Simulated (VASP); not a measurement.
# SnGeC in VASP: notebook, part 2 of 2

VASP 6.6.1.

### 3 Single point, PBE+D3(BJ), collinear spin

Contents of INCAR:

```
PREC     = Accurate       # precision mode
ENCUT    = 520            # plane-wave cutoff, eV
EDIFF    = 1E-6           # SCF threshold, eV
ISMEAR   = 0              # smearing method
SIGMA    = 0.05           # smearing width, eV
LREAL    = F              # projectors in reciprocal space
LASPH    = T              # aspherical terms in the spheres
NELM     = 200            # most SCF steps
ALGO     = Normal         # electronic algorithm
ISIF     = 2              # what is computed and relaxed
LWAVE    = F              # write WAVECAR
LCHARG   = T              # write CHGCAR
ISPIN    = 2              # spin polarisation
MAGMOM   = 0 0 2          # initial moments
LORBIT   = 11             # projections on sites
LDIPOL   = T            
IDIPOL   = 3            
DIPOL    = 0.5 0.5 0.311
GGA      = PE             # functional
IVDW     = 12             # dispersion correction
LELF     = T              # ELF
LVHAR    = T            
LVACPOTAV= T            
NBANDS   = 27             # bands
GGA_COMPAT= F            
NELMDL   = -8
```

Contents of KPOINTS:

```
regular mesh
0
Gamma
  6 6 1
```

Contents of POSCAR:

```
SnGeC
1.0
    4.3384064002      0.0000000000      0.0000000000
   -2.1692032001      3.7571701546      0.0000000000
    0.0000000000      0.0000000000     17.7770937328
Ge Sn C
1 1 1
Direct
    0.3333333333      0.6666666667      0.2687218622
    0.6666666667      0.3333333333      0.2250086578
    0.8888888889      0.1111111111      0.4380408772
```

Potentials or basis: VASP PAW PBE potentials, release 64 (Ge_d, Sn_d, C).

Launch:

```sh
$ cat potpaw_PBE.64/Ge_d/POTCAR potpaw_PBE.64/Sn_d/POTCAR potpaw_PBE.64/C/POTCAR > POTCAR
$ mpirun -np 1 vasp_std > vasp.out
```

OUTCAR:

```text
PREC = Accurate
   ENCUT = 520
   EDIFF = 1E-6
   ISMEAR = 0
   LREAL = F
   LASPH = T
   NELM = 200
   ISIF = 2
   ISPIN = 2
   LORBIT = 11
   GGA = PE
   IVDW = 12
   NELMDL = -8
 IVDW          = 12

 ion  position               nearest neighbor table
   1  0.333  0.667  0.269-   2 2.62   2 2.62   2 2.62
   2  0.667  0.333  0.225-   1 2.62   1 2.62   1 2.62
   3  0.889  0.111  0.438-

  LATTYP: Found a hexagonal cell.
 ALAT       =     4.3384064002
 C/A-ratio  =     4.0976091433

  Lattice vectors:
[... 993 lines left out ...]
  energy-cutoff  :      520.00
  volume of cell :      289.77
      direct lattice vectors                 reciprocal lattice vectors
     4.338406400  0.000000000  0.000000000     0.230499383  0.133078881  0.000000000
    -2.169203200  3.757170155  0.000000000     0.000000000  0.266157762  0.000000000
     0.000000000  0.000000000 17.777093733     0.000000000  0.000000000  0.056252164

 POSITION                                       TOTAL-FORCE (eV/Angst)
 -----------------------------------------------------------------------------------
     -0.00000      2.50478      4.77709         0.034140     -0.019711      0.346221
      2.16920      1.25239      4.00000         0.017789     -0.010270      0.106108
      3.61534      0.41746      7.78709        -0.051929      0.029981     -0.452329
 -----------------------------------------------------------------------------------
    total drift:                                0.000032     -0.000019      0.000747

  FREE ENERGIE OF THE ION-ELECTRON SYSTEM (eV)
  ---------------------------------------------------
  free  energy   TOTEN  =        -9.4737664650 eV

  energy  without entropy=       -9.4656097181  energy(sigma->0) =       -9.46968809

 vacuum level on the upper side and lower side of the slab         3.173         1.332

 total charge

# of ion       s       p       d       tot
------------------------------------------
    1        1.203   1.073   9.991  12.266
    2        1.209   1.099   9.970  12.279
    3        1.042   0.956   0.000   1.998
--------------------------------------------------
tot          3.454   3.128  19.961  26.543

 magnetization (x)

# of ion       s       p       d       tot
------------------------------------------
    1        0.000  -0.028   0.002  -0.026
    2        0.005   0.002  -0.000   0.007
    3        0.036   0.940   0.000   0.976
--------------------------------------------------
tot          0.041   0.915   0.001   0.957
```

stdout:

```text
POSCAR found type information on POSCAR GeSnC
 POSCAR found :  3 types and       3 ions
 scaLAPACK will be used
 LDA part: xc-table for (Slater+PW92), standard interpolation
 POSCAR, INCAR and KPOINTS ok, starting setup
 FFT: planning ... GRIDC
 FFT: planning ... GRID_SOFT
 FFT: planning ... GRID
 WAVECAR not read
 entering main loop
 -----------------------------------------------------------------------------
|                                                                             |
|           W    W    AA    RRRRR   N    N  II  N    N   GGGG   !!!           |
|           W    W   A  A   R    R  NN   N  II  NN   N  G    G  !!!           |
|           W    W  A    A  R    R  N N  N  II  N N  N  G       !!!           |
|           W WW W  AAAAAA  RRRRR   N  N N  II  N  N N  G  GGG   !            |
|           WW  WW  A    A  R   R   N   NN  II  N   NN  G    G                |
|           W    W  A    A  R    R  N    N  II  N    N   GGGG   !!!           |
|                                                                             |
|     Did not find any points to average over, which means that no vacuum     |
|     field-free region was found. Please increase the size of  your cell     |
|     in the dimension of the dipole correction to obtain accurate            |
|     workfunction values.                                                    |
|                                                                             |
 -----------------------------------------------------------------------------
```

Wall time 9.7 min (1 thread of Oxide Virtual Turin-like, shared host); peak memory 0.57 GiB.

What came out:

```yaml
Free_energy: -9.4738 eV
Largest_force: 0.456 eV/Å
Band_gap_on_the_k_mesh: zero (filled and empty bands overlap)
Net_moment: 2.01 μB per cell
Site_moments: Ge -0.03; Sn +0.01; C +0.98 μB
Valence_electrons_inside_the_program's_atomic_spheres: Ge 12.27; Sn 12.28; C 2.00
Dispersion_energy_per_atom: -0.141 eV
```

Forces on the atoms (eV/Å):
```
Ge   0.034 -0.020  0.346
Sn   0.018 -0.010  0.106
C   -0.052  0.030 -0.452
```

Caveat: spin-orbit coupling is left out, which moves the levels of the heavy elements.

### 4 Single point, PBE+D3(BJ), collinear spin

Contents of INCAR:

```
SYSTEM = SnGeC
PREC = Accurate
ENCUT = 520
EDIFF = 1E-6
ISMEAR = 0
SIGMA = 0.05
LREAL = .FALSE.
LASPH = .TRUE.
NELM = 200
ALGO = Normal
ISIF = 2
LWAVE = .FALSE.
LCHARG = .TRUE.
ISPIN = 2
MAGMOM = 0 0 2
LORBIT = 11
LDIPOL = .TRUE.
IDIPOL = 3
DIPOL = 0.5 0.5 0.271
GGA = PE
IVDW = 12
LELF = .TRUE.
LVHAR = .TRUE.
LVACPOTAV = .TRUE.
NBANDS = 27
GGA_COMPAT = .FALSE.
NELMDL = -8
```

Contents of KPOINTS:

```
Automatic mesh
0
G
  6 6 1
  0 0 0
```

POSCAR: that of step 3 with these lines changed.

```diff
@@ -10,2 +10,2 @@
     0.6666666667      0.3333333333      0.2250086578
-    0.8888888889      0.1111111111      0.4380408772
+    1.1111111111     -0.1111111111      0.3199113319
```

Launch:

```sh
$ cat potpaw_PBE.64/Ge_d/POTCAR potpaw_PBE.64/Sn_d/POTCAR potpaw_PBE.64/C/POTCAR > POTCAR
$ mpirun -np 1 vasp_std > vasp.out
```

Run time: 6 min. Hardware: 1 thread of Oxide Virtual Turin-like, shared host; peak memory 0.57 GiB.

It converged, with:

- Free energy: -12.4955 eV
- Largest force: 1.630 eV/Å
- Band gap on the k mesh: 0.46 eV (least direct gap 0.75 eV)
- Net moment: 0.00 μB per cell
- Valence electrons inside the program's atomic spheres: Ge 12.44; Sn 12.26; C 2.13
- Dispersion energy per atom: -0.135 eV

Forces in eV/Å, atoms in the order of the input:
```
Ge   0.377 -0.218  1.571
Sn  -0.849  0.490 -0.988
C    0.472 -0.272 -0.583
```

Levels at points of the mesh, in eV from the valence-band top:
Spin up:
```tsv
k point	band 12	band 13	band 14	band 15	band 16	band 17	band 18	band 19	band 20	band 21
(0.00, 0.00, 0.00)	-7.03	-2.63	-1.95	-1.77	0.00	0.75	1.19	1.45	3.43	4.40
(0.50, 0.00, 0.00)	-8.12	-5.26	-2.56	-2.11	-1.00	1.15	2.52	3.37	4.02	5.84
(0.50, 0.50, 0.00)	-7.64	-5.81	-3.09	-1.57	-0.36	0.94	2.09	3.48	4.26	6.21
```
Spin down:
| k point | band 13 | band 14 | band 15 | band 16 | band 17 | band 18 | band 19 | band 20 |
| --- | --- | --- | --- | --- | --- | --- | --- | --- |
| (0.00, 0.00, 0.00) | -2.63 | -1.95 | -1.77 | 0.00 | 0.75 | 1.19 | 1.45 | 3.43 |
| (0.50, 0.00, 0.00) | -5.26 | -2.56 | -2.11 | -1.00 | 1.15 | 2.52 | 3.37 | 4.02 |
| (0.50, 0.50, 0.00) | -5.81 | -3.09 | -1.57 | -0.36 | 0.94 | 2.09 | 3.48 | 4.26 |

Caveat: spin-orbit coupling is left out, which moves the levels of the heavy elements.

### 5 Single point, PBE+D3(BJ), collinear spin

Contents of INCAR:

```
SYSTEM = SnGeC
PREC = Accurate
ENCUT = 520
EDIFF = 1E-6
ISMEAR = 0
SIGMA = 0.05
LREAL = .False.
LASPH = .True.
NELM = 200
ALGO = Normal
ISIF = 2
LWAVE = .False.
LCHARG = .False.
ISPIN = 2
MAGMOM = 0 0 2
LORBIT = 11
LDIPOL = .True.
IDIPOL = 3
DIPOL = 0.5 0.5 0.301
GGA = PE
IVDW = 12
NBANDS = 27
GGA_COMPAT = .False.
NELMDL = -8
```

Contents of KPOINTS:

```
Automatic mesh
0
Gamma
  6 6 1
  0 0 0
```

POSCAR: that of step 4 with these lines changed.

```diff
@@ -10,2 +10,2 @@
     0.6666666667      0.3333333333      0.2250086578
-    1.1111111111     -0.1111111111      0.3199113319
+    1.2222222222     -0.2222222222      0.4099147950
```

Launch:

```sh
$ cat potpaw_PBE.64/Ge_d/POTCAR potpaw_PBE.64/Sn_d/POTCAR potpaw_PBE.64/C/POTCAR > POTCAR
$ mpirun -np 1 vasp_std > vasp.out
```

Wall time 10 min (1 thread of Oxide Virtual Turin-like, shared host); peak memory 0.56 GiB.

It converged, with:

```yaml
Free_energy: -10.2469 eV
Largest_force: 1.595 eV/Å
Net_moment: 1.88 μB per cell
Site_moments: Ge +0.01; Sn -0.02; C +0.91 μB
Valence_electrons_inside_the_program's_atomic_spheres: Ge 12.27; Sn 12.28; C 2.00
Dispersion_energy_per_atom: -0.147 eV
```

Forces in eV/Å, atoms in the order of the input:
```
Ge  -0.342  0.197  1.394
Sn   0.020 -0.012  0.157
C    0.322 -0.186 -1.551
```

Levels at points of the mesh, in eV from the Fermi level:
Spin up:
```tsv
k point	band 13	band 14	band 15	band 16	band 17	band 18	band 19	band 20	band 21	band 22
(0.00, 0.00, 0.00)	-3.55	-0.73	-0.68	-0.12	-0.10	0.23	0.51	2.99	3.46	3.59
(0.50, 0.00, 0.00)	-6.76	-1.97	-1.73	-0.89	-0.18	0.00	1.35	2.30	5.13	5.98
(0.50, 0.50, 0.00)	-6.83	-1.94	-1.86	-0.99	-0.05	0.46	1.24	1.84	5.38	5.94
```
Spin down:
| k point | band 11 | band 12 | band 13 | band 14 | band 15 | band 16 | band 17 | band 18 | band 19 | band 20 |
| --- | --- | --- | --- | --- | --- | --- | --- | --- | --- | --- |
| (0.00, 0.00, 0.00) | -10.51 | -6.64 | -3.29 | -0.55 | -0.54 | 0.25 | 1.01 | 2.57 | 2.66 | 3.28 |
| (0.50, 0.00, 0.00) | -8.84 | -7.07 | -6.07 | -1.90 | -1.34 | 0.06 | 1.26 | 1.76 | 2.64 | 2.97 |
| (0.50, 0.50, 0.00) | -8.87 | -6.87 | -6.27 | -1.91 | -1.31 | 0.12 | 1.35 | 2.01 | 2.32 | 2.65 |

Caveat: spin-orbit coupling is left out, which moves the levels of the heavy elements.

### 6 The runs side by side

| cell | gap on the mesh (eV) | moment (μB) | largest force (eV/Å) |
| --- | --- | --- | --- |
| as given, atomic positions A | none | 1.89 | 1.36 |
| as given, atomic positions B | none | 2.01 | 0.46 |
| as given, atomic positions C | 0.46 | 0.00 | 1.63 |
| as given, atomic positions D | none | 1.88 | 1.60 |

Alike in all rows: task single point; level PBE+D3(BJ); potentials or basis VASP PAW PBE potentials, release 64 (Ge_d, Sn_d, C); spin collinear; k mesh 6 × 6 × 1; cutoff (eV) 520; smearing gaussian 0.05 eV.

Caveats: spin-orbit coupling is left out, which moves the levels of the heavy elements.

Absolute energies hang on the potentials; compare differences alone.
